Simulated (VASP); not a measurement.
# BaCaF2 (P1) in VASP: single point with PBE

Aim: the single point of BaCaF2 with PBE.

All numbers are computed with VASP 6.6.1; they aren't measurements. Logs are shortened: lines on timing, memory, paths and dates and some standing lists are left out, and cuts for length are marked.

### Step 1. The cell of the first run

The typed cell holds 4 atoms: a = 4.887 Å, b = 4.901 Å, c = 4.920 Å, α = 59.72°, β = 59.86°, γ = 60.00°.

### Step 2. Single point, PBE

INCAR

```
PREC = Accurate
ENCUT = 520
EDIFF = 1E-6
ISMEAR = 1
SIGMA = 0.15
LREAL = F
LASPH = T
NELM = 120
ALGO = Normal
ISIF = 2
LWAVE = F
LCHARG = F
GGA = PE
NBANDS = 25
GGA_COMPAT = F
```

KPOINTS

```
regular mesh
0
Gamma
  4 4 4
```

POSCAR

```
BaCaF2
1.0
    0.0121210000      3.4625060000      3.4486980000
    3.4786230000      0.0081210000      3.4526970000
    3.4849560000      3.4728380000      0.0017880000
Ba F Ca
1 2 1
Direct
   -0.0120491411      0.0092582184      0.0251822968
    0.2123275561      0.3255330964      0.2439802573
    0.8409934811      0.6544336040      0.7374286881
    0.5559659811      0.4790612806      0.5049141359
```

Potentials or basis: VASP PAW PBE potentials, release 64 (Ba_sv, F, Ca_sv).

Run with:

```console
cat potpaw_PBE.64/Ba_sv/POTCAR potpaw_PBE.64/F/POTCAR potpaw_PBE.64/Ca_sv/POTCAR > POTCAR
mpirun -np 1 vasp_std > vasp.out
```

OUTCAR:

```text
PREC = Accurate
   ENCUT = 520
   EDIFF = 1E-6
   ISMEAR = 1
   LREAL = F
   LASPH = T
   NELM = 120
   ISIF = 2
   GGA = PE

 ion  position               nearest neighbor table
   1  0.988  0.009  0.025-   3 2.60   2 2.73   3 2.90   2 3.05   2 3.10   2 3.14   3 3.21   4 3.31
                             4 3.31   4 3.33   4 3.59   4 3.63   4 3.66
   2  0.212  0.326  0.244-   1 2.73   1 3.05   1 3.10   1 3.14
   3  0.841  0.654  0.737-   1 2.60   1 2.90   1 3.21
   4  0.556  0.479  0.505-   1 3.31   1 3.31   1 3.33   1 3.59   1 3.63   1 3.66

  LATTYP: Found a triclinic cell.
 ALAT       =     4.9012243879
 B/A-ratio  =     1.4077318719
 C/A-ratio  =     1.0038126633
 COS(alpha) =     0.0007314372
 COS(beta)  =     0.5041648835
 COS(gamma) =     0.7050505970

  Lattice vectors:

 A1 = (  -3.4786230000,  -0.0081210000,  -3.4526970000)
 A2 = (  -0.0057880000,   0.0022110000,  -6.8996070000)
 A3 = (  -3.4849560000,  -3.4728380000,  -0.0017880000)

Analysis of symmetry for initial positions (statically):
=====================================================================
 Subroutine PRICEL returns:
 Original cell was already a primitive cell.

 Routine SETGRP: Setting up the symmetry group for a
 triclinic supercell.

 Subroutine GETGRP returns: Found  1 space group operations
 (whereof  1 operations were pure point group operations)
 out of a pool of  2 trial point group operations.

The static configuration has the point symmetry C_1 .

Analysis of symmetry for dynamics (positions and initial velocities):
=====================================================================
 Subroutine PRICEL returns:
 Original cell was already a primitive cell.

 Routine SETGRP: Setting up the symmetry group for a
 triclinic supercell.

 Subroutine GETGRP returns: Found  1 space group operations
 (whereof  1 operations were pure point group operations)
 out of a pool of  2 trial point group operations.

The dynamic configuration has the point symmetry C_1 .

 Subroutine INISYM returns: Found  1 space group operations
 (whereof  1 operations are pure point group operations),
 and found     1 'primitive' translations

----------------------------------------------------------------------------------------

                                     Primitive cell

  volume of cell :      83.0608

  direct lattice vectors                    reciprocal lattice vectors
     0.012121000  3.462506000  3.448698000    -0.144359860  0.144788877  0.145103291
     3.478623000  0.008121000  3.452697000     0.144118298 -0.144695714  0.144768524
     3.484956000  3.472838000  0.001788000     0.143593365  0.143929178 -0.145010128

  length of vectors
     4.886984000  4.901224388  4.919911106     0.250716081  0.250329501  0.249725049

  position of ions in fractional coordinates (direct lattice)
     0.987950859  0.009258218  0.025182297
     0.212327556  0.325533096  0.243980257
     0.840993481  0.654433604  0.737428688
     0.555965981  0.479061281  0.504914136

  ion indices of the primitive-cell ions
   primitive index   ion index
                 1           1
                 2           2
                 3           3
                 4           4

----------------------------------------------------------------------------------------

 KPOINTS: regular mesh

Automatic generation of k-mesh.
 Grid dimensions read from file:
 generate k-points for:    4    4    4

 Generating k-lattice:

  Cartesian coordinates                     Fractional coordinates (reciprocal lattice)
    -0.036089965  0.036197219  0.036275823     0.250000000  0.000000000 -0.000000000
     0.036029574 -0.036173928  0.036192131     0.000000000  0.250000000 -0.000000000
     0.035898341  0.035982294 -0.036252532     0.000000000 -0.000000000  0.250000000

  Length of vectors
     0.062679020  0.062582375  0.062431262

  Shift w.r.t. Gamma in fractional coordinates (k-lattice)
     0.000000000  0.000000000  0.000000000

 Subroutine IBZKPT returns following result:
 ===========================================

 Found     36 irreducible k-points:

 Following reciprocal coordinates:
            Coordinates               Weight
  0.000000  0.000000  0.000000      1.000000
  0.250000  0.000000 -0.000000      2.000000
  0.500000  0.000000 -0.000000      1.000000
  0.000000  0.250000  0.000000      2.000000
  0.250000  0.250000 -0.000000      2.000000
  0.500000  0.250000 -0.000000      2.000000
[... 16 lines left out ...]
 -0.000000 -0.250000  0.250000      2.000000
  0.250000 -0.250000  0.250000      2.000000
 [... further k-points ...]
   k-points           NKPTS =     36   k-points in BZ     NKDIM =     36   number of bands    NBANDS=     25
   number of dos      NEDOS =    301   number of ions     NIONS =      4
   total plane-waves  NPLWV =  51840
   dimension x,y,z NGX =    36 NGY =   36 NGZ =   40
   dimension x,y,z NGXF=    72 NGYF=   72 NGZF=   80
   ions per type =               1   2   1
   NGX,Y,Z   is equivalent  to a cutoff of  12.25, 12.21, 13.52 a.u.
   NGXF,Y,Z  is equivalent  to a cutoff of  24.49, 24.42, 27.03 a.u.
 SYSTEM =  unknown system
   PREC   = accura    normal or accurate (medium, high low for compatibility)
   ISTART =      0    job   : 0-new  1-cont  2-samecut
   ICHARG =      2    charge: 1-file 2-atom 10-const
   ISPIN  =      1    spin polarized calculation?
   LNONCOLLINEAR =      F non collinear calculations
   LSORBIT =      F    spin-orbit coupling
   LASPH  =      T    aspherical Exc in radial PAW
   ENCUT  =  520.0 eV  38.22 Ry    6.18 a.u.   9.09  9.11  9.15*2*pi/ulx,y,z
   NELM   =    120;   NELMIN=  2; NELMDL= -5     # of ELM steps
   EDIFF  = 0.1E-05   stopping-criterion for ELM
   LREAL  =      F    real-space projection
   EDIFFG = 0.1E-04   stopping-criterion for IOM
   NSW    =      0    number of steps for IOM
   IBRION =     -1    ionic relax: 0-MD 1-quasi-New 2-CG
   NFREE  =      0    steps in history (QN), initial steepest desc. (CG)
   ISIF   =      2    stress and relaxation
   ISYM   =      2    0-nonsym 1-usesym 2-fastsym
   POTIM  = 0.5000    time-step for ionic-motion
   TEBEG  =    0.0;   TEEND  =   0.0 temperature during run
   PSTRESS=    0.0 pullay stress
   NELECT =      34.0000    total number of electrons
   NUPDOWN=      -1.0000    fix difference up-down
   EMIN   =  10.00;   EMAX   =-10.00  energy-range for DOS
   EFERMI =   0.00;   METHOD = LEGACY
   ISMEAR =     1;   SIGMA  =   0.15  broadening in eV -4-tet -1-fermi 0-gaus
   EFERMI_NEDOS =   21; number of points for ismear=-14 and -15
   IALGO  =     38    algorithm
   IMIX   =      4    mixing-type and parameters
     AMIX     =   0.40;   BMIX     =  1.00
     AMIX_MAG =   1.60;   BMIX_MAG =  1.00
  volume/ion in A,a.u.               =      20.77       140.13
  Fermi-wavevector in a.u.,A,eV,Ry     =   1.215540  2.297037 20.103107  1.477537
  Thomas-Fermi vector in A             =   2.350923
   LORBIT       =      0    0 simple, 1 ext, 2 COOP (PROOUT), +10 PAW based schemes
   GGA     = PE    functional components
   LHFCALC =     F    Hartree Fock is set to
   AEXX    =    0.0000 exact exchange contribution
   IVDW    =     0    specifies the selected vdW correction
   LEPSILON=     F    determine dielectric tensor
   LRPA    =     F    only Hartree local field effects (RPA)
 non-spin polarized calculation
 Methfessel and Paxton  Order N= 1 SIGMA  =   0.15
  energy-cutoff  :      520.00
  volume of cell :       83.06
 maximum number of plane-waves:      2254
   NGX = 19   NGY = 19   NGZ = 19

 number of electron      33.9999999 magnetization

 Free energy of the ion-electron system (eV)
  ---------------------------------------------------
  ext. energy  EPLUGINS =         0.00000000
  ---------------------------------------------------
  free energy    TOTEN  =       -15.48602091 eV

  energy without entropy =      -15.48420020  energy(sigma->0) =      -15.48541400

 E-fermi :   4.6509     XC(G=0):  -9.3053

 val. band max:        4.6421708148   @ k =   0.2500   0.2500   0.2500
 cond. band min:       4.6668908028   @ k =   0.0000   0.5000   0.0000
 fundamental gap:      0.0247199880
 Fermi energy:         4.6508882328

 k-point     1 :       0.0000    0.0000    0.0000
  band No.  band energies     occupation
      1     -38.1999      2.00000
      2     -24.5446      2.00000
      3     -20.3738      2.00000
      4     -20.2628      2.00000
      5     -19.2888      2.00000
      6     -19.2195      2.00000
[... 17 lines left out ...]
     24       9.2252      0.00000
     25       9.7230      0.00000

 k-point     2 :       0.2500    0.0000   -0.0000
  band No.  band energies     occupation
      1     -38.1994      2.00000
      2     -24.5328      2.00000
      3     -20.4220      2.00000
      4     -20.2807      2.00000
      5     -19.2895      2.00000
      6     -19.1949      2.00000
[... 17 lines left out ...]
     24       8.2724      0.00000
     25       8.5229      0.00000

 k-point     3 :       0.5000    0.0000   -0.0000
  band No.  band energies     occupation
      1     -38.1988      2.00000
      2     -24.5207      2.00000
      3     -20.4619      2.00000
      4     -20.3093      2.00000
      5     -19.2890      2.00000
      6     -19.1960      2.00000
[... 17 lines left out ...]
     24       6.9054     -0.00000
     25       7.4263     -0.00000

 k-point     4 :       0.0000    0.2500    0.0000
  band No.  band energies     occupation
      1     -38.1995      2.00000
      2     -24.5161      2.00000
      3     -20.4415      2.00000
      4     -20.2770      2.00000
      5     -19.2891      2.00000
      6     -19.2212      2.00000
[... 17 lines left out ...]
     24       8.0237      0.00000
     25       8.3790      0.00000

 k-point     5 :       0.2500    0.2500   -0.0000
  band No.  band energies     occupation
      1     -38.1992      2.00000
      2     -24.5157      2.00000
      3     -20.4710      2.00000
      4     -20.2780      2.00000
      5     -19.2925      2.00000
      6     -19.1952      2.00000
[... 17 lines left out ...]
     24       8.4391      0.00000
     25       8.7964      0.00000

 k-point     6 :       0.5000    0.2500   -0.0000
  band No.  band energies     occupation
      1     -38.1987      2.00000
      2     -24.5012      2.00000
      3     -20.5204      2.00000
      4     -20.3008      2.00000
      5     -19.2922      2.00000
      6     -19.1961      2.00000
[... 17 lines left out ...]
     24       8.0097      0.00000
     25       8.2989      0.00000
[... 393 lines left out ...]
 k-point    21 :       0.5000    0.5000    0.2500
  band No.  band energies     occupation
      1     -38.1987      2.00000
      2     -24.4985      2.00000
      3     -20.5069      2.00000
      4     -20.3179      2.00000
      5     -19.2776      2.00000
      6     -19.1983      2.00000
[... 17 lines left out ...]
     24       7.9453      0.00000
     25       8.5485      0.00000

 k-point    22 :      -0.2500    0.5000    0.2500
  band No.  band energies     occupation
      1     -38.1986      2.00000
      2     -24.4893      2.00000
      3     -20.5062      2.00000
      4     -20.3425      2.00000
      5     -19.2682      2.00000
      6     -19.1915      2.00000
[... 17 lines left out ...]
     24       8.0616      0.00000
     25       8.3071      0.00000

 k-point    23 :      -0.0000   -0.2500    0.2500
  band No.  band energies     occupation
      1     -38.1990      2.00000
      2     -24.4943      2.00000
      3     -20.4809      2.00000
      4     -20.3219      2.00000
      5     -19.2730      2.00000
      6     -19.2034      2.00000
[... 17 lines left out ...]
     24       7.3652     -0.00000
     25       8.0379      0.00000

 k-point    24 :       0.2500   -0.2500    0.2500
  band No.  band energies     occupation
      1     -38.1988      2.00000
      2     -24.4857      2.00000
      3     -20.5202      2.00000
      4     -20.3075      2.00000
      5     -19.2835      2.00000
      6     -19.1997      2.00000
[... 17 lines left out ...]
     24       7.5399     -0.00000
     25       8.2192      0.00000

 [... further k-points ...]

------------------------ aborting loop because EDIFF is reached ----------------------------------------

  FORCE on cell =-STRESS in cart. coord.  units (eV):
  Direction    XX          YY          ZZ          XY          YZ          ZX
  --------------------------------------------------------------------------------------
  -------------------------------------------------------------------------------------
  Total        2.7478579      1.8831410      0.5461779     -0.9058883     -1.7479231      1.4453300
  in kB       53.0040242     36.3243125     10.5353427    -17.4738739    -33.7160659     27.8792816
  external PRESSURE =      33.2878931 kB  Pullay stress =       0.0000000 kB

 VOLUME and BASIS-vectors are now :
 -----------------------------------------------------------------------------
  energy-cutoff  :      520.00
  volume of cell :       83.06
      direct lattice vectors                 reciprocal lattice vectors
     0.012121000  3.462506000  3.448698000    -0.144359860  0.144788877  0.145103291
     3.478623000  0.008121000  3.452697000     0.144118298 -0.144695714  0.144768524
     3.484956000  3.472838000  0.001788000     0.143593365  0.143929178 -0.145010128

 POSITION                                       TOTAL-FORCE (eV/Angst)
 -----------------------------------------------------------------------------------
      0.13194      3.50831      3.43916        -0.629485      0.562459      0.182527
      1.98524      1.58513      1.85666         0.414684     -0.534083     -0.117694
      4.85663      5.47823      5.16121        -0.293962      0.155873      0.038159
      3.43282      3.68241      3.57231         0.508764     -0.184249     -0.102993
 -----------------------------------------------------------------------------------
    total drift:                                0.000581     -0.000420      0.000073

  FREE ENERGIE OF THE ION-ELECTRON SYSTEM (eV)
  ---------------------------------------------------
  free  energy   TOTEN  =       -15.4860209071 eV

  energy  without entropy=      -15.4842001966  energy(sigma->0) =      -15.48541400
```

Wall time 63 s (1 thread of Intel Xeon 8481C, shared host); peak memory 0.26 GiB.

What came out:

```yaml
Free_energy: -15.4860 eV
Pressure: 3.3 GPa
Largest_force: 0.864 eV/Å
Band_gap_on_the_k_mesh: zero (bands 17 and 18 overlap by 1.10 eV)
```

Forces in eV/Å, atoms in the order of the input:
```
Ba  -0.629  0.562  0.183
F    0.415 -0.534 -0.118
F   -0.294  0.156  0.038
Ca   0.509 -0.184 -0.103
```

Stress tensor (GPa, compression positive):
```
 5.30 -1.75  2.79
-1.75  3.63 -3.37
 2.79 -3.37  1.05
```

Caveat: the k points lie up to 0.39 Å⁻¹ apart, too coarse for converged energies and pressures of a metal; spin-orbit coupling is left out, which moves the levels of the heavy elements.

The gap in the log of VASP goes by the Fermi energy; the results here count the filled bands.